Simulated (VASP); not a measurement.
Input of a VASP 6.6.1 run:

Contents of INCAR:

```
SYSTEM = SnTe
  ALGO = Normal
  EDIFF = 1E-6
  ENCUT = 500
  GGA = PE
  GGA_COMPAT = .False.
  ISIF = 2
  ISMEAR = 0
  LASPH = .True.
  LCHARG = .False.
  LREAL = .False.
  LWAVE = .False.
  NBANDS = 17
  NELM = 120
  PREC = Accurate
  SIGMA = 0.01
```

Contents of KPOINTS:

```
k-points
0
Gamma
  8 8 8
  0 0 0
```

The input POSCAR:

```
SnTe
1.0
    0.0000000000      3.2067317715      3.2067317715
    3.2067317715      0.0000000000      3.2067317715
    3.2067317715      3.2067317715      0.0000000000
Sn Te
1 1
Direct
    0.0000000000      0.0000000000      0.0000000000
    0.5000000000      0.5000000000      0.5000000000
```

Potentials or basis: VASP PAW PBE potentials, release 64 (Sn_d, Te).

Run with:

```console
$ cat potpaw_PBE.64/Sn_d/POTCAR potpaw_PBE.64/Te/POTCAR > POTCAR
$ mpirun -np 1 vasp_std > vasp.out
```

(1) Estimate the pressure.

(2) Estimate the band gap on the k mesh.

Answers

(1) -0.1 GPa.

(2) 0.06 eV.

Caveat: semilocal functionals underestimate gaps, and a narrow one can read as zero; spin-orbit coupling is left out, which moves the levels of the heavy elements.

Timing: the PBE single point behind this (2 atoms in its input) took 24 s of wall time on one MPI rank of Intel Xeon 8481C. The host was shared, so the time is rough.
